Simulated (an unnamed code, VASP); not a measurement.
**W12O in VASP and in the unnamed code**

Contents of INCAR:

```
  PREC = Accurate
  ENCUT = 520
  EDIFF = 1E-6
  ISMEAR = 0
  SIGMA = 0.1
  LREAL = F
  LASPH = T
  NELM = 80
  ALGO = Normal
  ISIF = 2
  LWAVE = F
  LCHARG = F
  LDIPOL = T
  IDIPOL = 3
  DIPOL = 0.5 0.5 0.309
  GGA = PE
  NBANDS = 99
```

KPOINTS

```
regular mesh
0
Gamma
  5 5 1
```

Contents of POSCAR:

```
W12O
1.0
    5.5140853207      0.0000000000      0.0000000000
   -1.8380284402      5.1987294965      0.0000000000
    0.0000000000      0.0000000000     21.3560050645
W O
12 1
Direct
    0.2500000000      0.2500000000      0.1873009483
    0.2500000000      0.7500000000      0.1873009483
    0.7500000000      0.2500000000      0.1873009483
    0.7500000000      0.7500000000      0.1873009483
    0.0000000000      0.0000000000      0.2892877541
    0.0000000000      0.5000000000      0.2892877541
    0.5000000000      0.0000000000      0.2892877541
    0.5000000000      0.5000000000      0.2892877541
    0.2500000000      0.2500000000      0.3912719181
    0.2500000000      0.7500000000      0.3912719181
    0.7500000000      0.2500000000      0.3912719181
    0.7500000000      0.7500000000      0.3912719181
    0.2500000000      0.2500000000      0.5471999575
```

Input for the unnamed code:

```yaml
crystal:
  lattice:
    - [5.5140853207, 0.0, 0.0]
    - [-1.8380284402, 5.1987294965, 0.0]
    - [0.0, 0.0, 21.3560050645]
  atoms:
    - { symbol: W, position: [0.25, 0.25, 0.1873009483] }
    - { symbol: W, position: [0.25, 0.75, 0.1873009483] }
    - { symbol: W, position: [0.75, 0.25, 0.1873009483] }
    - { symbol: W, position: [0.75, 0.75, 0.1873009483] }
    - { symbol: W, position: [0.0, 0.0, 0.2892877541] }
    - { symbol: W, position: [0.0, 0.5, 0.2892877541] }
    - { symbol: W, position: [0.5, 0.0, 0.2892877541] }
    - { symbol: W, position: [0.5, 0.5, 0.2892877541] }
    - { symbol: W, position: [0.25, 0.25, 0.3912719181] }
    - { symbol: W, position: [0.25, 0.75, 0.3912719181] }
    - { symbol: W, position: [0.75, 0.25, 0.3912719181] }
    - { symbol: W, position: [0.75, 0.75, 0.3912719181] }
    - { symbol: O, position: [0.25, 0.25, 0.5471999575] }
basis:
  ecutwfc: 420
kpoints:
  mp_grid: { grid: [5, 5, 1] }
hamiltonian:
  xc: pbe
scf:
  occupations: { method: gaussian, width: 0.1 }
output:
  forces: true
  eigenvalues: true
efield:
  axis: 3
  dipole_correction: true
  ramp_width: 0.04
```

Alike in both runs: task single point; functional PBE; k mesh 5 × 5 × 1; occupations gaussian, width 0.1 eV; no spin polarisation.

```csv
,VASP,unnamed code
version,VASP 6.6.1,unnamed code
potentials or method,"VASP PAW PBE potentials, release 64 (W_sv, O)","scalar-relativistic, plane waves, PAW"
plane-wave cutoff (eV),520,420
valence electrons in the cell,174,174
```

|  | VASP | unnamed code | unnamed code less VASP |
| --- | --- | --- | --- |
| gap on the k mesh at the Fermi level (eV) | none | none | - |
| rms of the force components (eV/Å) | 0.383 | 0.378 | -0.0053 |

Atom by atom the forces differ by 0.015 eV/Å (rms over components). A gap of «none» marks a metal or a gap that the smearing closes.

Spin-orbit coupling is off throughout.

Time and hardware:

|  | VASP | unnamed code |
| --- | --- | --- |
| wall time | not given | 15 s |
| run on | 1 core | 4 threads |
| processor | Intel Xeon Platinum 8259CL (Skylake/Cascade Lake) | Intel Xeon Platinum 8488C (Sapphire Rapids) |
| launch command | `mpirun -np 1 vasp_std > vasp.out` | `dft run input.yaml --threads 4 --pin off --max-ram 12288MiB --backend cpu --events-out ev --progress --plain --runs-dir out` |

Each time is that of a single run on a host shared with other jobs, which can slow it. A time includes anything else that the run computed. The unnamed code was a development build. These times show the scale of the cost.
